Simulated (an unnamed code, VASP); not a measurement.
## AlCd2: VASP beside the unnamed code

Contents of INCAR:

```
SYSTEM = AlCd2
  ALGO = Fast
  EDIFF = 1E-7
  EDIFFG = -0.04
  ENCUT = 600
  GGA = PE
  IBRION = 2
  ISIF = 3
  ISMEAR = 0
  LASPH = .True.
  LCHARG = .False.
  LREAL = .False.
  LWAVE = .False.
  NELM = 80
  NSW = 90
  PREC = Accurate
  SIGMA = 0.1
```

The input KPOINTS:

```
k-points
0
Gamma
  4 4 4
  0 0 0
```

The input POSCAR:

```
AlCd2
1.0
    0.0000000000      3.9853497650      3.9853497650
    3.9853497650      0.0000000000      3.9853497650
    3.9853497650      3.9853497650      0.0000000000
Al Cd
2 4
Direct
    0.0000000000      0.0000000000      0.0000000000
    0.2500000000      0.2500000000      0.2500000000
    0.6250000000      0.6250000000      0.6250000000
    0.1250000000      0.6250000000      0.6250000000
    0.6250000000      0.6250000000      0.1250000000
    0.6250000000      0.1250000000      0.6250000000
```

Input for the unnamed code:

```yaml
crystal:
  lattice:
    - [0.0, 3.985349765, 3.985349765]
    - [3.985349765, 0.0, 3.985349765]
    - [3.985349765, 3.985349765, 0.0]
  atoms:
    - { symbol: Al, position: [0.0, 0.0, 0.0] }
    - { symbol: Al, position: [0.25, 0.25, 0.25] }
    - { symbol: Cd, position: [0.625, 0.625, 0.625] }
    - { symbol: Cd, position: [0.125, 0.625, 0.625] }
    - { symbol: Cd, position: [0.625, 0.625, 0.125] }
    - { symbol: Cd, position: [0.625, 0.125, 0.625] }
basis:
  ecutwfc: 420
kpoints:
  mp_grid: { grid: [4, 4, 4] }
hamiltonian:
  xc: pbe
scf:
  occupations: { method: gaussian, width: 0.1 }
  lower_state_search: "off"
output:
  forces: true
  stress: true
  eigenvalues: true
relax:
  adjacent_minimum: "off"
  f_tol: 0.04
  max_steps: 70
  cell: { stress_tol: 0.4 }
```

Alike in both runs: task relaxation of cell and atoms; functional PBE; k mesh 4 × 4 × 4; occupations gaussian, width 0.1 eV; no spin polarisation.

|  | VASP | unnamed code |
| --- | --- | --- |
| version | VASP 6.6.1 | unnamed code |
| potentials or method | VASP PAW PBE potentials, release 64 (Al, Cd) | scalar-relativistic, plane waves, PAW |
| plane-wave cutoff (eV) | 600 | 420 |
| valence electrons in the cell | 54 | 86 |

```csv
,VASP,unnamed code,unnamed code less VASP
"gap on the k mesh at the Fermi level, each at its own relaxed structure (eV)",none,none,-
relaxed volume (Å³/atom),23.48,23.21,-0.274
relaxed length of the cell vector where the two differ most in proportion (Å),5.841,5.818,-0.0228
```

A gap of «none» marks a metal or a gap that the smearing closes. VASP's potentials hold 54 valence electrons a cell and the unnamed code's 86, so a difference there can come from the potentials and not from the codes.

Run times:

|  | VASP | unnamed code |
| --- | --- | --- |
| wall time | not given | 13 s |
| run on | 1 core | 1 thread |
| processor | AMD EPYC 9R45 (Zen 5) | AMD EPYC 7R43 (Zen 3) |
| launch command | `mpirun -np 1 vasp_std > vasp.out` | `dft run input.yaml --threads 1 --pin off --max-ram 2560MiB --backend cpu --events-out ev --progress --plain --runs-dir out` |

Each run was timed once on a shared host, so it is rough. The unnamed code's time covers its whole relaxation, of 3 steps. The unnamed code was a development build. These times show the scale of the cost.
